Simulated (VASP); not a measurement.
Write the native input for VASP 6.6.1 that does the following.

| Item | Value |
| --- | --- |
| Task | single point |
| Functional | PBE |
| Potentials or basis | VASP PAW PBE potentials, release 64 (Sn_d, Se) |
| Cutoff | 520 eV |
| k mesh | 12 × 12 × 1 |
| Occupations | fermi-dirac, width 0.02 eV |
| Spin | no spin polarisation |
| Dipole correction | yes |
| Further INCAR settings | ALGO = Normal; EDIFF = 1e-07; NBANDS = 20 |

The structure of SnSe2 lies in POSCAR:

```
SnSe2
1.0
    3.8351933202      0.0000000000      0.0000000000
   -1.9175966601      3.3213748437      0.0000000000
    0.0000000000      0.0000000000     30.0650267632
Sn Se
1 2
Direct
    0.0000000000      0.0000000000      0.2993511388
    0.3333333333      0.6666666667      0.3516920135
    0.6666666667      0.3333333333      0.2470102641
```

The input as run:

INCAR

```
SYSTEM = SnSe2
ALGO = Normal ; DIPOL = 0.5 0.5 0.299
EDIFF = 1E-7 ; ENCUT = 520
GGA = PE ; IDIPOL = 3
ISIF = 2 ; ISMEAR = -1
LASPH = .TRUE. ; LCHARG = .FALSE.
LDIPOL = .TRUE. ; LREAL = .FALSE.
LWAVE = .FALSE. ; NBANDS = 20
NELM = 80 ; PREC = Accurate
SIGMA = 0.02
```

KPOINTS

```
k-points
0
G
  12 12 1
  0 0 0
```

Potentials or basis: VASP PAW PBE potentials, release 64 (Sn_d, Se).

The run is started by

```sh
$ cat potpaw_PBE.64/Sn_d/POTCAR potpaw_PBE.64/Se/POTCAR > POTCAR
$ mpirun -np 1 vasp_std > vasp.out
```

It gave:

```json
{
 "Largest force": "0.321 eV/Å",
 "Band gap on the k mesh": "0.85 eV (least direct gap 1.16 eV)"
}
```

Caveat: spin-orbit coupling is left out, which moves the levels of the heavy elements.

It took 5.8 min on 1 thread of Intel(R) Xeon(R) Platinum 8259CL CPU @ 2.50GHz (Skylake/Cascade Lake), on a shared host, peak memory 0.55 GiB.
